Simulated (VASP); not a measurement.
# Zr2Te3O (P-3m1) in VASP: single point with PBE

Aim: the single point of Zr2Te3O with PBE.

Program: VASP 6.6.1. These are calculated values, not measurements. Logs are shortened: lines on timing, memory, paths and dates and some standing lists are left out, and cuts for length are marked.

**1. The cell of the first run**

It takes space group P-3m1 (No. 164, trigonal). Conventional cell: a = 3.655 Å, b = 3.655 Å, c = 11.434 Å, α = 90.00°, β = 90.00°, γ = 120.00°. Zr (site symmetry 3m) has 6 Te at 2.92 to 2.94 Å and 6 Zr at 3.65 Å within 3.8 Å. Te (site symmetry -3m) has 6 Zr at 2.94 Å and 6 Te at 3.65 Å within 3.9 Å. Within 3.5 Å of Te (site symmetry 3m) lie 3 O at 2.68 Å and 3 Zr at 2.92 Å. O (site symmetry -3m) has 6 Te at 2.68 Å within 3.5 Å.

The cell was generated, and may not be a known phase.

**2. Single point, PBE**

Contents of INCAR:

```
ALGO = Normal ; EDIFF = 1E-6
ENCUT = 600 ; GGA = PE
GGA_COMPAT = False ; ISIF = 2
ISMEAR = 0 ; LASPH = True
LCHARG = False ; LREAL = False
LWAVE = False ; NBANDS = 33
NELM = 120 ; PREC = Accurate
SIGMA = 0.15
```

Contents of KPOINTS:

```
k-points
0
Gamma
  3 3 2
```

Contents of POSCAR:

```
Zr2Te3O
1.0
    3.6548223240      0.0000000000      0.0000000000
   -1.8274111620      3.1651689789      0.0000000000
    0.0000000000      0.0000000000     11.4339053220
Zr Te O
2 3 1
Direct
    0.3333333333      0.6666666667      0.6794309779
    0.6666666667      0.3333333333      0.3205690221
    0.0000000000      0.0000000000      0.5000000000
    0.3333333333      0.6666666667      0.1440951886
    0.6666666667      0.3333333333      0.8559048114
    0.0000000000      0.0000000000      0.0000000000
```

Potentials or basis: VASP PAW PBE potentials, release 64 (Zr_sv, Te, O).

On the command line:

```
$ cat potpaw_PBE.64/Zr_sv/POTCAR potpaw_PBE.64/Te/POTCAR potpaw_PBE.64/O/POTCAR > POTCAR
$ mpirun -np 1 vasp_std > vasp.out
```

OUTCAR:

```text
EDIFF = 1E-6
   ENCUT = 600
   GGA = PE
   ISIF = 2
   ISMEAR = 0
   LASPH = True
   LREAL = False
   NELM = 120
   PREC = Accurate

 ion  position               nearest neighbor table
   1  0.333  0.667  0.679-   5 2.92   5 2.92   5 2.92   3 2.94   3 2.94   3 2.94
   2  0.667  0.333  0.321-   4 2.92   4 2.92   4 2.92   3 2.94   3 2.94   3 2.94
   3  0.000  0.000  0.500-   1 2.94   2 2.94   1 2.94   2 2.94   2 2.94   1 2.94
   4  0.333  0.667  0.144-   6 2.68   6 2.68   6 2.68   2 2.92   2 2.92   2 2.92
   5  0.667  0.333  0.856-   6 2.68   6 2.68   6 2.68   1 2.92   1 2.92   1 2.92
   6  0.000  0.000  0.000-   4 2.68   5 2.68   4 2.68   5 2.68   5 2.68   4 2.68

  LATTYP: Found a hexagonal cell.
 ALAT       =     3.6548223240
 C/A-ratio  =     3.1284435489

  Lattice vectors:

 A1 = (   3.6548223240,   0.0000000000,   0.0000000000)
 A2 = (  -1.8274111620,   3.1651689789,   0.0000000000)
 A3 = (   0.0000000000,   0.0000000000,  11.4339053220)

Analysis of symmetry for initial positions (statically):
=====================================================================
 Subroutine PRICEL returns:
 Original cell was already a primitive cell.

 Routine SETGRP: Setting up the symmetry group for a
 hexagonal supercell.

 Subroutine GETGRP returns: Found 12 space group operations
 (whereof 12 operations were pure point group operations)
 out of a pool of 24 trial point group operations.

The static configuration has the point symmetry D_3d.

Analysis of symmetry for dynamics (positions and initial velocities):
=====================================================================
 Subroutine PRICEL returns:
 Original cell was already a primitive cell.

 Routine SETGRP: Setting up the symmetry group for a
 hexagonal supercell.

 Subroutine GETGRP returns: Found 12 space group operations
 (whereof 12 operations were pure point group operations)
 out of a pool of 24 trial point group operations.

The dynamic configuration has the point symmetry D_3d.

 Subroutine INISYM returns: Found 12 space group operations
 (whereof 12 operations are pure point group operations),
 and found     1 'primitive' translations

----------------------------------------------------------------------------------------

                                     Primitive cell

  volume of cell :     132.2689

  direct lattice vectors                    reciprocal lattice vectors
     3.654822324  0.000000000  0.000000000     0.273611112  0.157969449  0.000000000
    -1.827411162  3.165168979  0.000000000     0.000000000  0.315938898  0.000000000
     0.000000000  0.000000000 11.433905322     0.000000000  0.000000000  0.087459181

  length of vectors
     3.654822324  3.654822324 11.433905322     0.315938898  0.315938898  0.087459181

  position of ions in fractional coordinates (direct lattice)
     0.333333333  0.666666667  0.679430978
     0.666666667  0.333333333  0.320569022
     0.000000000  0.000000000  0.500000000
     0.333333333  0.666666667  0.144095189
     0.666666667  0.333333333  0.855904811
     0.000000000  0.000000000  0.000000000

  ion indices of the primitive-cell ions
   primitive index   ion index
                 1           1
                 2           2
                 3           3
                 4           4
                 5           5
                 6           6

----------------------------------------------------------------------------------------

 KPOINTS: k-points

Automatic generation of k-mesh.
 Grid dimensions read from file:
 generate k-points for:    3    3    2

 Generating k-lattice:

  Cartesian coordinates                     Fractional coordinates (reciprocal lattice)
     0.091203704  0.052656483  0.000000000     0.333333333 -0.000000000  0.000000000
     0.000000000  0.105312966  0.000000000     0.000000000  0.333333333  0.000000000
     0.000000000  0.000000000  0.043729591     0.000000000  0.000000000  0.500000000

  Length of vectors
     0.105312966  0.105312966  0.043729591

  Shift w.r.t. Gamma in fractional coordinates (k-lattice)
     0.000000000  0.000000000  0.000000000

 Subroutine IBZKPT returns following result:
 ===========================================

 Found      6 irreducible k-points:

 Following reciprocal coordinates:
            Coordinates               Weight
  0.000000  0.000000  0.000000      1.000000
  0.333333  0.000000  0.000000      6.000000
  0.333333  0.333333  0.000000      2.000000
  0.000000  0.000000  0.500000      1.000000
  0.333333  0.000000  0.500000      6.000000
  0.333333  0.333333  0.500000      2.000000
   k-points           NKPTS =      6   k-points in BZ     NKDIM =      6   number of bands    NBANDS=     33
   number of dos      NEDOS =    301   number of ions     NIONS =      6
   total plane-waves  NPLWV =  86400
   dimension x,y,z NGX =    30 NGY =   30 NGZ =   96
   dimension x,y,z NGXF=    60 NGYF=   60 NGZF=  192
   ions per type =               2   3   1
   NGX,Y,Z   is equivalent  to a cutoff of  13.65, 13.65, 13.96 a.u.
   NGXF,Y,Z  is equivalent  to a cutoff of  27.29, 27.29, 27.92 a.u.
 SYSTEM =  unknown system
   PREC   = accura    normal or accurate (medium, high low for compatibility)
   ISTART =      0    job   : 0-new  1-cont  2-samecut
   ICHARG =      2    charge: 1-file 2-atom 10-const
   ISPIN  =      1    spin polarized calculation?
   LNONCOLLINEAR =      F non collinear calculations
   LSORBIT =      F    spin-orbit coupling
   LASPH  =      T    aspherical Exc in radial PAW
   ENCUT  =  600.0 eV  44.10 Ry    6.64 a.u.   7.30  7.30 22.84*2*pi/ulx,y,z
   NELM   =    120;   NELMIN=  2; NELMDL= -5     # of ELM steps
   EDIFF  = 0.1E-05   stopping-criterion for ELM
   LREAL  =      F    real-space projection
   EDIFFG = 0.1E-04   stopping-criterion for IOM
   NSW    =      0    number of steps for IOM
   IBRION =     -1    ionic relax: 0-MD 1-quasi-New 2-CG
   NFREE  =      0    steps in history (QN), initial steepest desc. (CG)
   ISIF   =      2    stress and relaxation
   ISYM   =      2    0-nonsym 1-usesym 2-fastsym
   POTIM  = 0.5000    time-step for ionic-motion
   TEBEG  =    0.0;   TEEND  =   0.0 temperature during run
   PSTRESS=    0.0 pullay stress
   NELECT =      48.0000    total number of electrons
   NUPDOWN=      -1.0000    fix difference up-down
   EMIN   =  10.00;   EMAX   =-10.00  energy-range for DOS
   EFERMI =   0.00;   METHOD = LEGACY
   ISMEAR =     0;   SIGMA  =   0.15  broadening in eV -4-tet -1-fermi 0-gaus
   EFERMI_NEDOS =   21; number of points for ismear=-14 and -15
   IALGO  =     38    algorithm
   IMIX   =      4    mixing-type and parameters
     AMIX     =   0.40;   BMIX     =  1.00
     AMIX_MAG =   1.60;   BMIX_MAG =  1.00
  volume/ion in A,a.u.               =      22.04       148.77
  Fermi-wavevector in a.u.,A,eV,Ry     =   1.167713  2.206657 18.552263  1.363553
  Thomas-Fermi vector in A             =   2.304209
   LORBIT       =      0    0 simple, 1 ext, 2 COOP (PROOUT), +10 PAW based schemes
   GGA     = PE    functional components
   LHFCALC =     F    Hartree Fock is set to
   AEXX    =    0.0000 exact exchange contribution
   IVDW    =     0    specifies the selected vdW correction
   LEPSILON=     F    determine dielectric tensor
   LRPA    =     F    only Hartree local field effects (RPA)
 non-spin polarized calculation
 Gauss-broadening in eV      SIGMA  =   0.15
  energy-cutoff  :      600.00
  volume of cell :      132.27
 maximum number of plane-waves:      4486
 NGX is ok and might be reduce to    30

 number of electron      48.0000001 magnetization

 Free energy of the ion-electron system (eV)
  ---------------------------------------------------
  ext. energy  EPLUGINS =         0.00000000
  ---------------------------------------------------
  free energy    TOTEN  =       -33.70705942 eV

  energy without entropy =      -33.65530682  energy(sigma->0) =      -33.68118312

 E-fermi :   8.5741     XC(G=0): -10.6765

 val. band max:        8.5675028584   @ k =   0.3333   0.0000   0.5000
 cond. band min:       8.7287882871   @ k =   0.3333   0.0000   0.0000
 fundamental gap:      0.1612854287
 Fermi energy:         8.5741420498

 k-point     1 :       0.0000    0.0000    0.0000
  band No.  band energies     occupation
      1     -40.4125      2.00000
      2     -40.4118      2.00000
      3     -18.5725      2.00000
      4     -18.5397      2.00000
      5     -18.3691      2.00000
      6     -18.3691      2.00000
[... 25 lines left out ...]
     32      11.1756      0.00000
     33      13.0890      0.00000

 k-point     2 :       0.3333    0.0000    0.0000
  band No.  band energies     occupation
      1     -40.3982      2.00000
      2     -40.3977      2.00000
      3     -18.5510      2.00000
      4     -18.5435      2.00000
      5     -18.5223      2.00000
      6     -18.5034      2.00000
[... 25 lines left out ...]
     32      12.0870      0.00000
     33      12.9156      0.00000

 k-point     3 :       0.3333    0.3333    0.0000
  band No.  band energies     occupation
      1     -40.3908      2.00000
      2     -40.3908      2.00000
      3     -18.5358      2.00000
      4     -18.5326      2.00000
      5     -18.5326      2.00000
      6     -18.5277      2.00000
[... 25 lines left out ...]
     32      12.3833      0.00000
     33      12.3833      0.00000

 k-point     4 :       0.0000    0.0000    0.5000
  band No.  band energies     occupation
      1     -40.4125      2.00000
      2     -40.4118      2.00000
      3     -18.5725      2.00000
      4     -18.5398      2.00000
      5     -18.3691      2.00000
      6     -18.3691      2.00000
[... 25 lines left out ...]
     32      11.7146      0.00000
     33      12.7059      0.00000

 k-point     5 :       0.3333    0.0000    0.5000
  band No.  band energies     occupation
      1     -40.3982      2.00000
      2     -40.3977      2.00000
      3     -18.5510      2.00000
      4     -18.5435      2.00000
      5     -18.5223      2.00000
      6     -18.5034      2.00000
[... 25 lines left out ...]
     32      12.2220      0.00000
     33      12.4944      0.00000

 k-point     6 :       0.3333    0.3333    0.5000
  band No.  band energies     occupation
      1     -40.3908      2.00000
      2     -40.3908      2.00000
      3     -18.5358      2.00000
      4     -18.5326      2.00000
      5     -18.5326      2.00000
      6     -18.5277      2.00000
[... 25 lines left out ...]
     32      12.3282      0.00000
     33      12.4112      0.00000

------------------------ aborting loop because EDIFF is reached ----------------------------------------

  FORCE on cell =-STRESS in cart. coord.  units (eV):
  Direction    XX          YY          ZZ          XY          YZ          ZX
  --------------------------------------------------------------------------------------
  -------------------------------------------------------------------------------------
  Total       -0.1351038     -0.1351038      0.4146384     -0.0000000      0.0000000      0.0000000
  in kB       -1.6365164     -1.6365164      5.0225280     -0.0000000      0.0000000      0.0000000
  external PRESSURE =       0.5831651 kB  Pullay stress =       0.0000000 kB

 VOLUME and BASIS-vectors are now :
 -----------------------------------------------------------------------------
  energy-cutoff  :      600.00
  volume of cell :      132.27
      direct lattice vectors                 reciprocal lattice vectors
     3.654822324  0.000000000  0.000000000     0.273611112  0.157969449  0.000000000
    -1.827411162  3.165168979  0.000000000     0.000000000  0.315938898  0.000000000
     0.000000000  0.000000000 11.433905322     0.000000000  0.000000000  0.087459181

 POSITION                                       TOTAL-FORCE (eV/Angst)
 -----------------------------------------------------------------------------------
     -0.00000      2.11011      7.76855        -0.000000      0.000000      0.012637
      1.82741      1.05506      3.66536         0.000000     -0.000000     -0.012637
      0.00000      0.00000      5.71695        -0.000000      0.000000      0.000000
     -0.00000      2.11011      1.64757        -0.000000     -0.000000     -0.005519
      1.82741      1.05506      9.78633        -0.000000      0.000000      0.005519
      0.00000      0.00000      0.00000        -0.000000      0.000000      0.000000
 -----------------------------------------------------------------------------------
    total drift:                                0.000000     -0.000000     -0.000000

  FREE ENERGIE OF THE ION-ELECTRON SYSTEM (eV)
  ---------------------------------------------------
  free  energy   TOTEN  =       -33.7070594198 eV

  energy  without entropy=      -33.6553068228  energy(sigma->0) =      -33.68118312
```

Run time: 72 s. Hardware: 1 thread of Intel Xeon (Emerald Rapids), shared host; peak memory 0.29 GiB.

What came out:

```
Free energy            : -33.7071 eV
Pressure               : 0.1 GPa
Largest force          : 0.013 eV/Å
Band gap on the k mesh : zero (bands 24 and 25 overlap by 1.03 eV)
```

Forces on the atoms (eV/Å):
```
Zr   0.000  0.000  0.013
Zr   0.000  0.000 -0.013
Te   0.000  0.000  0.000
Te   0.000  0.000 -0.006
Te   0.000  0.000  0.006
O    0.000  0.000  0.000
```

Levels at points of the mesh, in eV from the Fermi level:
```
           k point  band 21  band 22  band 23  band 24  band 25  band 26  band 27  band 28
(0.00, 0.00, 0.00)    -0.59    -0.43    -0.30     1.02     1.02     1.06     1.06     1.22
(0.00, 0.00, 0.50)    -0.33    -0.33     0.31     0.67     0.67     1.05     1.05     1.14
```

Caveat: the k points lie up to 0.66 Å⁻¹ apart, too coarse for converged energies and pressures of a metal; spin-orbit coupling is left out, which moves the levels of the heavy elements.

The gap in the log of VASP goes by the Fermi energy; the results here count the filled bands.